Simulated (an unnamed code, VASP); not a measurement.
**Co: VASP beside the unnamed code**

INCAR

```
SYSTEM = Co
PREC     = Accurate       ! precision mode
ENCUT    = 690            ! plane-wave cutoff, eV
EDIFF    = 1E-6           ! SCF threshold, eV
ISMEAR   = -1             ! smearing method
SIGMA    = 0.05           ! smearing width, eV
LREAL    = .False.        ! projectors in reciprocal space
LASPH    = .True.         ! aspherical terms in the spheres
NELM     = 200            ! most SCF steps
ALGO     = Normal         ! electronic algorithm
ISIF     = 2              ! what is computed and relaxed
LWAVE    = .False.        ! write WAVECAR
LCHARG   = .False.        ! write CHGCAR
ISPIN    = 2              ! spin polarisation
MAGMOM   = 2 2 2 2        ! initial moments
LORBIT   = 11             ! projections on sites
LMAXMIX  = 4              ! l up to which the mixer works
GGA      = RP             ! functional
IVDW     = 12             ! dispersion correction
NBANDS   = 46             ! bands
GGA_COMPAT= .False.
```

File KPOINTS:

```
regular mesh
0
Gamma
  12 12 4
  0 0 0
```

The input POSCAR:

```
Co
1.0
    2.4201280013      0.0000000000      0.0000000000
   -1.2100640007      2.0958923296      0.0000000000
    0.0000000000      0.0000000000      7.9231214745
Co
4
Direct
    0.6666666667      0.3333333333      0.7500000000
    0.0000000000      0.0000000000      0.5000000000
    0.3333333333      0.6666666667      0.2500000000
    0.0000000000      0.0000000000      0.0000000000
```

Contents of input.yaml:

```yaml
crystal:
  lattice:
    - [2.4201280013, 0.0, 0.0]
    - [-1.2100640007, 2.0958923296, 0.0]
    - [0.0, 0.0, 7.9231214745]
  atoms:
    - { symbol: Co, position: [0.6666666667, 0.3333333333, 0.75], spin: 2.0 }
    - { symbol: Co, position: [0.0, 0.0, 0.5], spin: 2.0 }
    - { symbol: Co, position: [0.3333333333, 0.6666666667, 0.25], spin: 2.0 }
    - { symbol: Co, position: [0.0, 0.0, 0.0], spin: 2.0 }
hamiltonian:
  xc: rpbe
  pseudopotentials: { kind: paw }
  dispersion: d3bj
magnetization:
  spin_polarized: true
kpoints:
  mp_grid: { grid: [12, 12, 4] }
scf:
  occupations: { method: fermi_dirac, width: 0.05 }
output:
  forces: true
  stress: true
  eigenvalues: true
```

Alike in both runs: task single point; functional RPBE; dispersion D3(BJ); k mesh 12 × 12 × 4; occupations fermi-dirac, width 0.05 eV; collinear spin.

|  | VASP | unnamed code |
| --- | --- | --- |
| version | VASP 6.6.1 | unnamed code |
| potentials or method | VASP PAW PBE potentials, release 64 (Co_sv) | unnamed-code PAW |
| plane-wave cutoff (eV) | 690 | 420 |
| valence electrons in the cell | 68 | 68 |

```tsv
	VASP	unnamed code	unnamed code less VASP
gap on the k mesh at the Fermi level (eV)	none	none	-
pressure (GPa)	-9.0	-7.4	+1.61
traceless stress, the component that is largest in VASP (GPa)	-2.85	-2.85	+0.001
net moment per atom (μB)	1.59	1.59	0.000
size of the moment on the site where the two differ most (μB)	1.64	1.65	+0.004
```

VASP's potentials were made for PBE, not for RPBE. Site moments also hang on the region over which each program counts them. A gap of «none» marks a metal or a gap that the smearing closes.

Run times:

|  | VASP | unnamed code |
| --- | --- | --- |
| wall time | not given | 34 s |
| run on | 1 core | 2 threads |
| processor | Intel Xeon Platinum 8488C (Sapphire Rapids) | Intel Xeon at 2.5 GHz (Skylake/Cascade Lake) |
| launch command | `mpirun -np 1 vasp_std > vasp.out` | `dft run input.yaml --threads 2 --pin off --max-ram 5120MiB --backend cpu --events-out ev --progress --plain --runs-dir out` |

Each run was timed once on a shared host, so it is rough. A time includes anything else that the run computed. The unnamed code was a development build.
